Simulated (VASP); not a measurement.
# BeSn2S3 (P6/mmm) in VASP: notebook

The runs below take BeSn2S3 through single point, with PBE.

Program: VASP 6.6.1. These are calculated values, not measurements. Logs are shortened: lines on timing, memory, paths and dates and some standing lists are left out, and cuts for length are marked.

**1. The cell of the first run**

Symmetry: P6/mmm, No. 191, hexagonal system. Conventional cell: a = 7.088 Å, b = 7.088 Å, c = 3.569 Å, α = 90.00°, β = 90.00°, γ = 120.00°. Be (site symmetry 6/mmm) has 2 Be at 3.57 Å and 12 S at 3.97 Å and 6 Sn at 4.09 Å within 4.7 Å. Within 3.6 Å of Sn (site symmetry -6m2) lie 6 S at 2.71 Å and 2 Sn at 3.57 Å. Within 3.6 Å of S (site symmetry mmm) lie 4 Sn at 2.71 Å and 6 S at 3.54 to 3.57 Å.

The cell was generated, and may not be a known phase.

**2. Single point, PBE**

Contents of INCAR:

```
SYSTEM = BeSn2S3
ALGO = Normal ; EDIFF = 1E-6
ENCUT = 600 ; GGA = PE
GGA_COMPAT = .False. ; ISIF = 2
ISMEAR = 0 ; LASPH = .True.
LCHARG = .False. ; LREAL = .False.
LWAVE = .False. ; NBANDS = 33
NELM = 120 ; PREC = Accurate
SIGMA = 0.15
```

Contents of KPOINTS:

```
k-points
0
Gamma
  2 2 3
  0 0 0
```

Contents of POSCAR:

```
BeSn2S3
1.0
    7.0878668138     -0.0000000032      0.0000000000
   -3.5439334041      6.1382727210      0.0000000000
    0.0000000000      0.0000000000      3.5689969572
Be Sn S
1 2 3
Direct
    0.0000000000      0.0000000000      0.5000000000
    0.3333333333      0.6666666667      0.5000000000
    0.6666666667      0.3333333333      0.5000000000
    0.0000000000      0.5000000000      0.0000000000
    0.5000000000      0.0000000000      0.0000000000
    0.5000000000      0.5000000000      0.0000000000
```

Potentials or basis: VASP PAW PBE potentials, release 64 (Be, Sn_d, S).

Started as:

```bash
$ cat potpaw_PBE.64/Be/POTCAR potpaw_PBE.64/Sn_d/POTCAR potpaw_PBE.64/S/POTCAR > POTCAR
$ mpirun -np 1 vasp_std > vasp.out
```

OUTCAR:

```text
SYSTEM = BeSn2S3
   EDIFF = 1E-6
   ENCUT = 600
   GGA = PE
   ISIF = 2
   ISMEAR = 0
   LASPH = .True.
   LREAL = .False.
   NELM = 120
   PREC = Accurate

 ion  position               nearest neighbor table
   1  0.000  0.000  0.500-
   2  0.333  0.667  0.500-   5 2.71   5 2.71   4 2.71   4 2.71   6 2.71   6 2.71
   3  0.667  0.333  0.500-   5 2.71   5 2.71   4 2.71   4 2.71   6 2.71   6 2.71
   4  0.000  0.500  0.000-   2 2.71   3 2.71   2 2.71   3 2.71
   5  0.500  0.000  0.000-   2 2.71   3 2.71   2 2.71   3 2.71
   6  0.500  0.500  0.000-   2 2.71   3 2.71   2 2.71   3 2.71

  LATTYP: Found a hexagonal cell.
 ALAT       =     7.0878668138
 C/A-ratio  =     0.5035361204

  Lattice vectors:

 A1 = (   7.0878668138,  -0.0000000032,   0.0000000000)
 A2 = (  -3.5439334041,   6.1382727210,   0.0000000000)
 A3 = (   0.0000000000,   0.0000000000,   3.5689969572)

Analysis of symmetry for initial positions (statically):
=====================================================================
 Subroutine PRICEL returns:
 Original cell was already a primitive cell.

 Routine SETGRP: Setting up the symmetry group for a
 hexagonal supercell.

 Subroutine GETGRP returns: Found 24 space group operations
 (whereof 24 operations were pure point group operations)
 out of a pool of 24 trial point group operations.

The static configuration has the point symmetry D_6h.

Analysis of symmetry for dynamics (positions and initial velocities):
=====================================================================
 Subroutine PRICEL returns:
 Original cell was already a primitive cell.

 Routine SETGRP: Setting up the symmetry group for a
 hexagonal supercell.

 Subroutine GETGRP returns: Found 24 space group operations
 (whereof 24 operations were pure point group operations)
 out of a pool of 24 trial point group operations.

The dynamic configuration has the point symmetry D_6h.

 Subroutine INISYM returns: Found 24 space group operations
 (whereof 24 operations are pure point group operations),
 and found     1 'primitive' translations

----------------------------------------------------------------------------------------

                                     Primitive cell

  volume of cell :     155.2773

  direct lattice vectors                    reciprocal lattice vectors
     7.087866814 -0.000000003  0.000000000     0.141086173  0.081456140  0.000000000
[... 76 lines left out ...]
   NSW    =      0    number of steps for IOM
   IBRION =     -1    ionic relax: 0-MD 1-quasi-New 2-CG
   NFREE  =      0    steps in history (QN), initial steepest desc. (CG)
   ISIF   =      2    stress and relaxation
   ISYM   =      2    0-nonsym 1-usesym 2-fastsym
   POTIM  = 0.5000    time-step for ionic-motion
   TEBEG  =    0.0;   TEEND  =   0.0 temperature during run
   PSTRESS=    0.0 pullay stress
   NELECT =      48.0000    total number of electrons
   NUPDOWN=      -1.0000    fix difference up-down
   EMIN   =  10.00;   EMAX   =-10.00  energy-range for DOS
   EFERMI =   0.00;   METHOD = LEGACY
   ISMEAR =     0;   SIGMA  =   0.15  broadening in eV -4-tet -1-fermi 0-gaus
   EFERMI_NEDOS =   21; number of points for ismear=-14 and -15
   IALGO  =     38    algorithm
   IMIX   =      4    mixing-type and parameters
     AMIX     =   0.40;   BMIX     =  1.00
     AMIX_MAG =   1.60;   BMIX_MAG =  1.00
  volume/ion in A,a.u.               =      25.88       174.64
  Fermi-wavevector in a.u.,A,eV,Ry     =   1.106928  2.091790 16.671070  1.225289
  Thomas-Fermi vector in A             =   2.243435
   LORBIT       =      0    0 simple, 1 ext, 2 COOP (PROOUT), +10 PAW based schemes
   GGA     = PE    functional components
   LHFCALC =     F    Hartree Fock is set to
   AEXX    =    0.0000 exact exchange contribution
   IVDW    =     0    specifies the selected vdW correction
   LEPSILON=     F    determine dielectric tensor
   LRPA    =     F    only Hartree local field effects (RPA)
 non-spin polarized calculation
 Gauss-broadening in eV      SIGMA  =   0.15
  energy-cutoff  :      600.00
  volume of cell :      155.28
 maximum number of plane-waves:      5210
 NGX is ok and might be reduce to    60

 number of electron      48.0000016 magnetization

 Free energy of the ion-electron system (eV)
  ---------------------------------------------------
  ext. energy  EPLUGINS =         0.00000000
  ---------------------------------------------------
  free energy    TOTEN  =       -21.19299207 eV

  energy without entropy =      -21.12983323  energy(sigma->0) =      -21.16141265

 E-fermi :   3.8403     XC(G=0):  -8.8395

 val. band max:        3.7584929094   @ k =   0.5000   0.0000   0.3333
 cond. band min:       3.9226631721   @ k =   0.5000   0.0000   0.3333
 fundamental gap:      0.1641702627
 Fermi energy:         3.8403449393

 k-point     1 :       0.0000    0.0000    0.0000
  band No.  band energies     occupation
      1     -17.8156      2.00000
      2     -17.8076      2.00000
      3     -17.7949      2.00000
      4     -17.7949      2.00000
      5     -17.7767      2.00000
      6     -17.7767      2.00000
[... 133 lines left out ...]
     32       9.6817      0.00000
     33       9.7477      0.00000

------------------------ aborting loop because EDIFF is reached ----------------------------------------

  FORCE on cell =-STRESS in cart. coord.  units (eV):
  Direction    XX          YY          ZZ          XY          YZ          ZX
  --------------------------------------------------------------------------------------
  -------------------------------------------------------------------------------------
  Total        0.4150816      0.4150816      0.2016737      0.0000000     -0.0000000      0.0000000
  in kB        4.2828830      4.2828830      2.0809039      0.0000000     -0.0000000      0.0000000
  external PRESSURE =       3.5488899 kB  Pullay stress =       0.0000000 kB

 VOLUME and BASIS-vectors are now :
 -----------------------------------------------------------------------------
  energy-cutoff  :      600.00
  volume of cell :      155.28
      direct lattice vectors                 reciprocal lattice vectors
     7.087866814 -0.000000003  0.000000000     0.141086173  0.081456140  0.000000000
    -3.543933404  6.138272721  0.000000000     0.000000000  0.162912279  0.000000000
     0.000000000  0.000000000  3.568996957     0.000000000  0.000000000  0.280190768

 POSITION                                       TOTAL-FORCE (eV/Angst)
 -----------------------------------------------------------------------------------
      0.00000      0.00000      1.78450        -0.000000      0.000000      0.000000
      0.00000      4.09218      1.78450         0.000000     -0.000000      0.000000
      3.54393      2.04609      1.78450        -0.000000      0.000000      0.000000
     -1.77197      3.06914      0.00000        -0.000000      0.000000      0.000000
      3.54393     -0.00000      0.00000         0.000000      0.000000      0.000000
      1.77197      3.06914      0.00000        -0.000000      0.000000      0.000000
 -----------------------------------------------------------------------------------
    total drift:                                0.000000     -0.000000      0.000000

  FREE ENERGIE OF THE ION-ELECTRON SYSTEM (eV)
  ---------------------------------------------------
  free  energy   TOTEN  =       -21.1929920713 eV

  energy  without entropy=      -21.1298332332  energy(sigma->0) =      -21.16141265
```

stdout:

```text
POSCAR found type information on POSCAR BeSnS
 POSCAR found :  3 types and       6 ions
 scaLAPACK will be used
 LDA part: xc-table for (Slater+PW92), standard interpolation
 POSCAR, INCAR and KPOINTS ok, starting setup
 FFT: planning ... GRIDC
 FFT: planning ... GRID_SOFT
 FFT: planning ... GRID
 WAVECAR not read
 entering main loop
```

It took 41 s on 1 thread of Intel Xeon 8481C, shared host; peak memory 0.32 GiB.

What came out:

| Quantity | Value |
| --- | --- |
| Free energy | -21.1930 eV |
| Pressure | 0.4 GPa |
| Band gap on the k mesh | 0.16 eV |

Stress tensor (GPa, compression positive):
```
0.43 0.00 0.00
0.00 0.43 0.00
0.00 0.00 0.21
```

Caveat: the k points lie up to 0.59 Å⁻¹ apart; semilocal functionals underestimate gaps, and a narrow one can read as zero; spin-orbit coupling is left out, which moves the levels of the heavy elements. A k mesh can miss the band edges.

**3. Single point, PBE**

This run uses another cell than the first one, of 32.61 Å³/atom.

Contents of INCAR:

```
SYSTEM = BeSn2S3
PREC = Accurate
ENCUT = 600
EDIFF = 1E-6
ISMEAR = 0
SIGMA = 0.15
LREAL = .False.
LASPH = .True.
NELM = 120
ALGO = Normal
ISIF = 2
LWAVE = .False.
LCHARG = .False.
GGA = PE
NBANDS = 33
GGA_COMPAT = .False.
```

Contents of KPOINTS:

```
Automatic mesh
0
Gamma
  3 3 2
  0 0 0
```

Contents of POSCAR:

```
BeSn2S3
1.0
    5.2079453897      0.0000000033      0.0000000000
   -2.6039726977      4.5102130074      0.0000000000
    0.0000000000      0.0000000000      8.3286023242
Be Sn S
1 2 3
Direct
    0.0000000000      0.0000000000      0.5000000000
    0.3333333333      0.6666666667      0.5000000000
    0.6666666667      0.3333333333      0.5000000000
    0.0000000000      0.0000000000      0.2687136678
    0.0000000000      0.0000000000      0.7312863322
    0.0000000000      0.0000000000      0.0000000000
```

Potentials or basis: VASP PAW PBE potentials, release 64 (Be, Sn_d, S).

Started as:

```bash
$ cat potpaw_PBE.64/Be/POTCAR potpaw_PBE.64/Sn_d/POTCAR potpaw_PBE.64/S/POTCAR > POTCAR
$ mpirun -np 1 vasp_std > vasp.out
```

It took 51 s on 1 thread of Intel Xeon 8481C, shared host; peak memory 0.36 GiB.

Results (log left out):

* Free energy: -21.6838 eV
* Pressure: 0.0 GPa
* Largest force: 0.008 eV/Å
* Band gap on the k mesh: zero (bands 24 and 25 overlap by 1.38 eV)

Forces in eV/Å, atoms in the order of the input:
```
Be   0.000  0.000  0.000
Sn   0.000  0.000  0.000
Sn   0.000  0.000  0.000
S    0.000  0.000 -0.008
S    0.000  0.000  0.008
S    0.000  0.000  0.000
```

Stress tensor (GPa, compression positive):
```
 0.06  0.00  0.00
 0.00  0.06  0.00
 0.00  0.00 -0.08
```

Levels at points of the mesh, in eV from the Fermi level:
```
           k point  band 22  band 23  band 24  band 25  band 26  band 27
(0.00, 0.00, 0.00)    -1.58    -1.58    -1.05    -1.05    -0.75     2.30
(0.00, 0.00, 0.50)    -1.58    -1.58    -0.72    -0.07    -0.07     1.40
```

Caveat: the k points lie up to 0.46 Å⁻¹ apart, too coarse for converged energies and pressures of a metal; spin-orbit coupling is left out, which moves the levels of the heavy elements.

(Continued in part 2 of 2.)

The gap in the log of VASP goes by the Fermi energy; the results here count the filled bands.